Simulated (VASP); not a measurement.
# ZnSe in VASP: further runs, part 2 of 2

VASP 6.6.1.

### 3 Single point, PBE+D3(BJ)

This run uses another cell than the first one.

The input, INCAR:

```
SYSTEM = ZnSe
PREC     = Accurate       ! precision mode
ENCUT    = 400            ! plane-wave cutoff, eV
EDIFF    = 1E-6           ! SCF threshold, eV
ISMEAR   = 0              ! smearing method
SIGMA    = 0.02           ! smearing width, eV
LREAL    = .FALSE.        ! projectors in reciprocal space
LASPH    = .TRUE.         ! aspherical terms in the spheres
NELM     = 120            ! most SCF steps
ALGO     = Normal         ! electronic algorithm
ISIF     = 2              ! what is computed and relaxed
LWAVE    = .FALSE.        ! write WAVECAR
LCHARG   = .TRUE.         ! write CHGCAR
LDIPOL   = .TRUE.       
IDIPOL   = 3            
DIPOL    = 0.5 0.5 0.500
GGA      = PE             ! functional
IVDW     = 12             ! dispersion correction
LELF     = .TRUE.         ! ELF
LVHAR    = .TRUE.       
LVACPOTAV= .TRUE.       
NBANDS   = 16             ! bands
GGA_COMPAT= .FALSE.      
NELMDL   = -8
```

The input, KPOINTS:

```
regular mesh
0
G
  9 9 1
  0 0 0
```

The input, POSCAR:

```
ZnSe
1.0
    4.1370000000      0.0000000000      0.0000000000
   -2.0685000000      3.5827470954      0.0000000000
    0.0000000000      0.0000000000     28.0000000000
Zn Se
1 1
Direct
    0.3333333333      0.6666666667      0.5000000000
    0.6666666667      0.3333333333      0.5000000000
```

Potentials or basis: VASP PAW PBE potentials, release 64 (Zn, Se).

Launch:

```sh
cat potpaw_PBE.64/Zn/POTCAR potpaw_PBE.64/Se/POTCAR > POTCAR
mpirun -np 1 vasp_std > vasp.out
```

OUTCAR:

```text
SYSTEM = ZnSe
   PREC = Accurate
   ENCUT = 400
   EDIFF = 1E-6
   ISMEAR = 0
   LREAL = .FALSE.
   LASPH = .TRUE.
   NELM = 120
   ISIF = 2
   GGA = PE
   IVDW = 12
   NELMDL = -8
 IVDW          = 12

 ion  position               nearest neighbor table
   1  0.333  0.667  0.500-   2 2.39   2 2.39   2 2.39
   2  0.667  0.333  0.500-   1 2.39   1 2.39   1 2.39

  LATTYP: Found a hexagonal cell.
 ALAT       =     4.1370000000
 C/A-ratio  =     6.7681895093

  Lattice vectors:

 A1 = (   4.1370000000,   0.0000000000,   0.0000000000)
 A2 = (  -2.0685000000,   3.5827470954,   0.0000000000)
 A3 = (   0.0000000000,   0.0000000000,  28.0000000000)

Analysis of symmetry for initial positions (statically):
=====================================================================
 Subroutine PRICEL returns:
 Original cell was already a primitive cell.

 Routine SETGRP: Setting up the symmetry group for a
 hexagonal supercell.

 Subroutine GETGRP returns: Found 12 space group operations
 (whereof 12 operations were pure point group operations)
 out of a pool of 24 trial point group operations.

The static configuration has the point symmetry D_3h.

Analysis of symmetry for dynamics (positions and initial velocities):
=====================================================================
 Subroutine PRICEL returns:
 Original cell was already a primitive cell.

 Routine SETGRP: Setting up the symmetry group for a
 hexagonal supercell.

 Subroutine GETGRP returns: Found 12 space group operations
 (whereof 12 operations were pure point group operations)
 out of a pool of 24 trial point group operations.

The dynamic configuration has the point symmetry D_3h.

 Subroutine INISYM returns: Found 12 space group operations
 (whereof 12 operations are pure point group operations),
 and found     1 'primitive' translations

----------------------------------------------------------------------------------------

                                     Primitive cell

  volume of cell :     415.0111

  direct lattice vectors                    reciprocal lattice vectors
     4.137000000  0.000000000  0.000000000     0.241721054  0.139557716  0.000000000
    -2.068500000  3.582747095  0.000000000     0.000000000  0.279115431  0.000000000
     0.000000000  0.000000000 28.000000000     0.000000000  0.000000000  0.035714286

  length of vectors
     4.137000000  4.137000000 28.000000000     0.279115431  0.279115431  0.035714286

  position of ions in fractional coordinates (direct lattice)
     0.333333333  0.666666667  0.500000000
     0.666666667  0.333333333  0.500000000

  ion indices of the primitive-cell ions
   primitive index   ion index
                 1           1
                 2           2

----------------------------------------------------------------------------------------

 KPOINTS: regular mesh

Automatic generation of k-mesh.
 Grid dimensions read from file:
 generate k-points for:    9    9    1

 Generating k-lattice:

  Cartesian coordinates                     Fractional coordinates (reciprocal lattice)
     0.026857895  0.015506413  0.000000000     0.111111111 -0.000000000  0.000000000
[... 22 lines left out ...]
  0.222222  0.111111  0.000000     12.000000
  0.333333  0.111111  0.000000     12.000000
  0.444444  0.111111  0.000000      6.000000
  0.222222  0.222222  0.000000      6.000000
  0.333333  0.222222  0.000000     12.000000
  0.333333  0.333333  0.000000      2.000000
   k-points           NKPTS =     12   k-points in BZ     NKDIM =     12   number of bands    NBANDS=     16
   number of dos      NEDOS =    301   number of ions     NIONS =      2
   total plane-waves  NPLWV = 150528
   dimension x,y,z NGX =    28 NGY =   28 NGZ =  192
   dimension x,y,z NGXF=    56 NGYF=   56 NGZF=  384
   ions per type =               1   1
   NGX,Y,Z   is equivalent  to a cutoff of  11.25, 11.25, 11.40 a.u.
   NGXF,Y,Z  is equivalent  to a cutoff of  22.50, 22.50, 22.80 a.u.
 SYSTEM =  ZnSe
   PREC   = accura    normal or accurate (medium, high low for compatibility)
   ISTART =      0    job   : 0-new  1-cont  2-samecut
   ICHARG =      2    charge: 1-file 2-atom 10-const
   ISPIN  =      1    spin polarized calculation?
   LNONCOLLINEAR =      F non collinear calculations
   LSORBIT =      F    spin-orbit coupling
   LASPH  =      T    aspherical Exc in radial PAW
   ENCUT  =  400.0 eV  29.40 Ry    5.42 a.u.   6.75  6.75 45.66*2*pi/ulx,y,z
   NELM   =    120;   NELMIN=  2; NELMDL= -8     # of ELM steps
   EDIFF  = 0.1E-05   stopping-criterion for ELM
   LREAL  =      F    real-space projection
   EDIFFG = 0.1E-04   stopping-criterion for IOM
   NSW    =      0    number of steps for IOM
   IBRION =     -1    ionic relax: 0-MD 1-quasi-New 2-CG
   NFREE  =      0    steps in history (QN), initial steepest desc. (CG)
   ISIF   =      2    stress and relaxation
   ISYM   =      2    0-nonsym 1-usesym 2-fastsym
   POTIM  = 0.5000    time-step for ionic-motion
   TEBEG  =    0.0;   TEEND  =   0.0 temperature during run
   PSTRESS=    0.0 pullay stress
   NELECT =      18.0000    total number of electrons
   NUPDOWN=      -1.0000    fix difference up-down
   EMIN   =  10.00;   EMAX   =-10.00  energy-range for DOS
   EFERMI =   0.00;   METHOD = LEGACY
   ISMEAR =     0;   SIGMA  =   0.02  broadening in eV -4-tet -1-fermi 0-gaus
   EFERMI_NEDOS =   21; number of points for ismear=-14 and -15
   IALGO  =     38    algorithm
   IMIX   =      4    mixing-type and parameters
     AMIX     =   0.40;   BMIX     =  1.00
     AMIX_MAG =   1.60;   BMIX_MAG =  1.00
  volume/ion in A,a.u.               =     207.51      1400.32
  Fermi-wavevector in a.u.,A,eV,Ry     =   0.575191  1.086954  4.501422  0.330845
  Thomas-Fermi vector in A             =   1.617187
   LORBIT       =      0    0 simple, 1 ext, 2 COOP (PROOUT), +10 PAW based schemes
   GGA     = PE    functional components
   LHFCALC =     F    Hartree Fock is set to
   AEXX    =    0.0000 exact exchange contribution
   IVDW    =    12    specifies the selected vdW correction
   LEPSILON=     F    determine dielectric tensor
   LRPA    =     F    only Hartree local field effects (RPA)
 non-spin polarized calculation
 Gauss-broadening in eV      SIGMA  =   0.02
  energy-cutoff  :      400.00
  volume of cell :      415.01
 maximum number of plane-waves:      7560
 NGX is ok and might be reduce to    28
   NGX = 13   NGY = 13   NGZ = 91

 number of electron      18.0000018 magnetization

 dipolmoment           0.000000      0.000000      0.000000 electrons x Angstroem

 Free energy of the ion-electron system (eV)
  ---------------------------------------------------
  ext. energy  EPLUGINS =         0.00000000
  ---------------------------------------------------
  free energy    TOTEN  =        -5.54035832 eV

  energy without entropy =       -5.54035832  energy(sigma->0) =       -5.54035832

 E-fermi :  -5.0749     XC(G=0):  -1.4667

 val. band max:       -5.1730636640   @ k =   0.3333   0.3333   0.0000
 cond. band min:      -3.6390456425   @ k =   0.0000   0.0000   0.0000
 fundamental gap:      1.5340180216
 Fermi energy:        -5.0748795254

 k-point     1 :       0.0000    0.0000    0.0000
  band No.  band energies     occupation
      1     -17.2887      2.00000
      2     -11.4962      2.00000
      3     -11.4962      2.00000
      4     -11.0892      2.00000
      5     -11.0891      2.00000
      6     -11.0065      2.00000
[... 205 lines left out ...]
      3     -11.2157      2.00000
      4     -11.1725      2.00000
      5     -11.1139      2.00000
      6     -10.8357      2.00000
[... 8 lines left out ...]
     15       3.8072      0.00000
     16       4.1171      0.00000

------------------------ aborting loop because EDIFF is reached ----------------------------------------

 vacuum level on the upper side and lower side of the slab       (xc-potential included)        -0.139        -0.139

 Edisp (eV)   -0.26056

 E8    (eV) :    -0.1165

  FORCE on cell =-STRESS in cart. coord.  units (eV):
  Direction    XX          YY          ZZ          XY          YZ          ZX
  --------------------------------------------------------------------------------------
  -------------------------------------------------------------------------------------
  Total      -0.90958    -0.90958    -0.06925     0.00000     0.00000    -0.00000
  in kB      -3.51148    -3.51148    -0.26733     0.00000     0.00000    -0.00000
  external pressure =       -2.43 kB  Pullay stress =        0.00 kB

 VOLUME and BASIS-vectors are now :
 -----------------------------------------------------------------------------
  energy-cutoff  :      400.00
  volume of cell :      415.01
      direct lattice vectors                 reciprocal lattice vectors
     4.137000000  0.000000000  0.000000000     0.241721054  0.139557716  0.000000000
    -2.068500000  3.582747095  0.000000000     0.000000000  0.279115431  0.000000000
     0.000000000  0.000000000 28.000000000     0.000000000  0.000000000  0.035714286

 POSITION                                       TOTAL-FORCE (eV/Angst)
 -----------------------------------------------------------------------------------
     -0.00000      2.38850     14.00000         0.000000      0.000000      0.000000
      2.06850      1.19425     14.00000        -0.000000      0.000000      0.000000
 -----------------------------------------------------------------------------------
    total drift:                               -0.000007      0.000004     -0.000000

  FREE ENERGIE OF THE ION-ELECTRON SYSTEM (eV)
  ---------------------------------------------------
  free  energy   TOTEN  =        -5.8009212114 eV

  energy  without entropy=       -5.8009212114  energy(sigma->0) =       -5.80092121

 vacuum level on the upper side and lower side of the slab         0.777         0.777
```

It took 93 s on 1 thread of Intel Xeon 8481C, shared host; peak memory 0.4 GiB.

What came out:

```
Free energy                            : -5.8009 eV
Band gap on the k mesh                 : 1.53 eV (least direct gap 1.66 eV)
Dispersion energy per atom             : -0.130 eV
Ionisation potential of the upper face : 5.95 eV
```
